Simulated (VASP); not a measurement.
A run of VASP 6.6.1:

Contents of INCAR:

```
SYSTEM = EuO
  ALGO = Normal
  EDIFF = 1E-8
  ENCUT = 520
  GGA = PE
  GGA_COMPAT = .FALSE.
  ISIF = 2
  ISMEAR = -1
  ISPIN = 2
  LASPH = .TRUE.
  LCHARG = .FALSE.
  LEFG = .TRUE.
  LMAXMIX = 6
  LORBIT = 11
  LREAL = .FALSE.
  LWAVE = .FALSE.
  MAGMOM = 7 0
  NBANDS = 22
  NELM = 200
  PREC = Accurate
  SIGMA = 0.05
```

KPOINTS

```
k-points
0
G
  14 14 14
  0 0 0
```

POSCAR

```
EuO
1.0
    0.0000000000      2.4874866588      2.4874866588
    2.4874866588      0.0000000000      2.4874866588
    2.4874866588      2.4874866588      0.0000000000
Eu O
1 1
Direct
    0.0000000000      0.0000000000      0.0000000000
    0.5000000000      0.5000000000      0.5000000000
```

Potentials or basis: VASP PAW PBE potentials, release 64 (Eu, O).

Run with:

```console
$ cat potpaw_PBE.64/Eu/POTCAR potpaw_PBE.64/O/POTCAR > POTCAR
$ mpirun -np 1 vasp_std > vasp.out
```

Hardware: 1 thread of Oxide Virtual Turin-like Processor (shared host).

Problem. Estimate the wall time of this run.

Solution. Wall time 3.8 min on 1 thread of Oxide Virtual Turin-like Processor (shared host), peak memory 0.24 GiB. Counts: scf iterations 18, k points 104.
